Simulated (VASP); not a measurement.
Input of a VASP 6.6.1 run:

INCAR

```
PREC = Accurate ; ENCUT = 520
EDIFF = 1E-7 ; ISMEAR = -1
SIGMA = 0.05 ; LREAL = F
LASPH = T ; NELM = 80
ALGO = Normal ; ISIF = 2
LWAVE = F ; LCHARG = F
GGA = PS ; NBANDS = 56
```

KPOINTS

```
Automatic mesh
0
Gamma
  5 5 5
```

File POSCAR:

```
HfO2
1.0
    5.1853498288      0.0000000000      0.0000000000
    0.0000000000      5.2539407204      0.0000000000
   -0.8699625537      0.0000000000      5.2824785238
Hf O
4 8
Direct
    0.2755000000      0.4603000000      0.7080000000
    0.7245000000      0.9603000000      0.7920000000
    0.7245000000      0.5397000000      0.2920000000
    0.2755000000      0.0397000000      0.2080000000
    0.0742000000      0.1684000000      0.8467000000
    0.9258000000      0.6684000000      0.6533000000
    0.9258000000      0.8316000000      0.1533000000
    0.0742000000      0.3316000000      0.3467000000
    0.4487000000      0.7419000000      0.9801000000
    0.5513000000      0.2419000000      0.5199000000
    0.5513000000      0.2581000000      0.0199000000
    0.4487000000      0.7581000000      0.4801000000
```

Potentials or basis: VASP PAW PBE potentials, release 64 (Hf_pv, O).

The run is started by

```console
$ cat potpaw_PBE.64/Hf_pv/POTCAR potpaw_PBE.64/O/POTCAR > POTCAR
$ mpirun -np 1 vasp_std > vasp.out
```

(1) What does it give for the largest force?

(2) Predict the pressure.

## Answers

(1) 0.358 eV/Å.

(2) -13.1 GPa.

Caveat: the cell stands under tension; the PAW data sets were made with another functional, which shifts forces and pressure a little.

Run time: the PBEsol single point behind this (12 atoms in its input) took 5.3 min (wall time) on one MPI rank of Intel Xeon Platinum 8259CL (Skylake/Cascade Lake). The host was shared, so the time is rough.
